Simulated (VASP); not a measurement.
A run of VASP 6.6.1 is set up as follows.

The input INCAR:

```
PREC = Accurate
ENCUT = 500
EDIFF = 1E-7
ISMEAR = 0
SIGMA = 0.2
LREAL = F
LASPH = T
NELM = 200
ALGO = Normal
ISIF = 3
LWAVE = F
LCHARG = F
GGA = PE
IBRION = 2
NSW = 36
EDIFFG = -0.08
GGA_COMPAT = F
NELMIN = 4
LMAXMIX = 6
```

File KPOINTS:

```
Automatic mesh
0
Gamma
  3 3 4
```

The input POSCAR:

```
NdTl2P3
1.0
    6.2395143100      0.0000000000      0.0000000000
   -3.1197571600      5.4035779000      0.0000000000
    0.0000000000      0.0000000000      4.6083905300
Nd Tl P
1 2 3
Direct
    0.0000000000      0.0000000000      0.1926302600
    0.6666666700      0.3333333300      0.4961477200
    0.3333333300      0.6666666700      0.4961477200
    0.0000000000      0.5000000000      0.9950230700
    0.5000000000      0.0000000000      0.9950230700
    0.5000000000      0.5000000000      0.9950230700
```

Potentials or basis: VASP PAW PBE potentials, release 64 (Nd_3, Tl_d, P), 4f in core.

Run with:

```bash
$ cat potpaw_PBE.64/Nd_3/POTCAR potpaw_PBE.64/Tl_d/POTCAR potpaw_PBE.64/P/POTCAR > POTCAR
$ mpirun -np 1 vasp_std > vasp.out
```

Estimate the relaxed volume.

27.03 Å³/atom.

Estimate the space group after relaxing (to 0.1 Å).

P6mm (No. 183).

Final structure:
```cif
data_structure
_symmetry_space_group_name_H-M 'P 1'
_symmetry_Int_Tables_number 1
_cell_length_a 5.6240
_cell_length_b 5.6240
_cell_length_c 5.9216
_cell_angle_alpha 90.000
_cell_angle_beta 90.000
_cell_angle_gamma 120.000
_cell_volume 162.20
loop_
_atom_site_label
_atom_site_type_symbol
_atom_site_fract_x
_atom_site_fract_y
_atom_site_fract_z
_atom_site_occupancy
Nd1 Nd 0.00000 0.00000 0.11970 1
Tl1 Tl 0.66667 0.33333 0.50806 1
Tl2 Tl 0.33333 0.66667 0.50806 1
P1 P 0.00000 0.50000 0.01139 1
P2 P 0.50000 0.00000 0.01139 1
P3 P 0.50000 0.50000 0.01139 1
```

Caveat: the k points lie up to 0.43 Å⁻¹ apart in the final cell, too coarse for converged energies and pressures of a metal; a cell axis changed by over 15 % at a fixed basis, so the end point is rough; spin-orbit coupling is left out, which moves the levels of the heavy elements; the 4f electrons are frozen in the core, so they carry no moment and show no levels. Spin polarisation is off, so any magnetic state and its effect on volume and gap are missing.

Run time: the PBE cell relaxation behind this (6 atoms in its input) took 14 min (wall time) on one MPI rank of Intel Xeon Platinum 8488C (Sapphire Rapids). The host was shared with other jobs.
